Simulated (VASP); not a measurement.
**ZnF2: single point with PBEsol**

Crystal: ZnF2.

```
Zn F
1.0
     4.54417    0.00000    0.00000
     0.00000    4.68901    0.00000
     0.00000    0.00000    3.09911
Zn F
2 4
Cartesian
  0.0000 0.0000 0.0000
  2.2721 2.3445 1.5496
  1.2586 1.5385 0.0000
  1.0135 3.8830 1.5496
  3.2856 3.1505 0.0000
  3.5306 0.8060 1.5496
```

```yaml
Program: VASP 6.6.1
Task: single point
Functional: PBEsol
Potentials_or_basis: VASP PAW PBE potentials, release 64 (Zn, F)
Cutoff: 520 eV
k_mesh: 6 × 6 × 8
Occupations: gaussian, width 0.01 eV
Spin: no spin polarisation
```

The pressure is 6.3 GPa, the largest force is 0.015 eV/Å and the band gap on the k mesh is 3.40 eV, direct.

Forces on the atoms (eV/Å):
```
Zn   0.000  0.000  0.000
Zn   0.000  0.000  0.000
F   -0.015  0.002  0.000
F    0.015  0.002  0.000
F    0.015 -0.002  0.000
F   -0.015 -0.002  0.000
```

Stress tensor (GPa, compression positive):
```
6.12 0.00 0.00
0.00 6.19 0.00
0.00 0.00 6.47
```

Levels at points of the mesh, in eV from the valence-band top:
| k point | band 23 | band 24 | band 25 | band 26 | band 27 | band 28 | band 29 | band 30 |
| --- | --- | --- | --- | --- | --- | --- | --- | --- |
| (0.00, 0.00, 0.00) | -1.54 | -0.41 | -0.41 | 0.00 | 3.40 | 9.39 | 9.40 | 9.63 |
| (0.50, 0.00, 0.00) | -0.66 | -0.66 | -0.52 | -0.52 | 6.10 | 6.10 | 9.97 | 9.97 |
| (0.00, 0.50, 0.00) | -0.74 | -0.74 | -0.50 | -0.50 | 6.10 | 6.10 | 10.96 | 10.96 |
| (0.50, 0.50, 0.00) | -1.22 | -1.22 | -0.44 | -0.44 | 7.13 | 7.13 | 9.04 | 9.04 |
| (0.00, 0.00, 0.50) | -1.30 | -1.30 | -1.24 | -1.24 | 8.32 | 8.32 | 11.90 | 11.90 |
| (0.50, 0.00, 0.50) | -1.56 | -1.56 | -0.11 | -0.11 | 8.85 | 8.85 | 10.38 | 10.38 |
| (0.00, 0.50, 0.50) | -1.32 | -1.32 | -0.09 | -0.09 | 8.92 | 8.92 | 10.10 | 10.10 |
| (0.50, 0.50, 0.50) | -1.32 | -1.32 | -0.81 | -0.81 | 8.17 | 8.17 | 11.35 | 11.35 |

Wall time 91 s on 1 thread of Intel(R) Xeon(R) Platinum 8488C (Sapphire Rapids), with other jobs on the host, peak memory 0.26 GiB.

Caveat: the PAW data sets were made with another functional, which shifts forces and pressure a little. As with any semilocal functional, this PBEsol gap is likely too small.
